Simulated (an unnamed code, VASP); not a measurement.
Two plane-wave programs on MgO

```
CELL_PARAMETERS angstrom
3.20800 0.00000 0.00000
-1.60400 2.77821 0.00000
0.00000 0.00000 28.00000
ATOMIC_POSITIONS crystal
Mg 0.33333 0.66667 0.51530
O 0.66667 0.33333 0.48470
```

Alike in both runs: task single point; functional LDA; k mesh 9 × 9 × 1; occupations gaussian, width 0.02 eV; no spin polarisation.

|  | VASP | unnamed code |
| --- | --- | --- |
| version | VASP 6.6.1 | unnamed code |
| potentials or method | VASP PAW LDA potentials, release 64 (Mg, O), cutoff 520 eV | scalar-relativistic, plane waves, PAW |
| valence electrons in the cell | 8 | 16 |

The unnamed code gave:

| Quantity | Value |
| --- | --- |
| gap on the k mesh at the Fermi level (eV) | 0.47 |
| least direct gap on the mesh (eV) | 0.47 |
| rms of the force components (eV/Å) | 2.460 |

Problem. Estimate VASP's values.

Solution. gap on the k mesh at the Fermi level (eV): 0.45; least direct gap on the mesh (eV): 0.45; rms of the force components (eV/Å): 2.478.

LDA's correlation is that of Perdew and Zunger in VASP and of Perdew and Wang (1992) in the unnamed code. Atom by atom the forces differ by 0.018 eV/Å (rms over components). VASP's potentials hold 8 valence electrons a cell and the unnamed code's 16, so a difference there can come from the potentials and not from the codes.

Cost of the runs:

- unnamed code: 0.7 s of wall time on 4 threads of an Intel Xeon 6975P-C (Granite Rapids), started by `dft run input.yaml --threads 4 --pin off --max-ram 12288MiB --backend cpu --events-out ev --progress --plain --runs-dir out`.

Each time is that of a single run on a shared host, so it is rough. A run may also have computed things that aren't shown. The unnamed code was a development build.
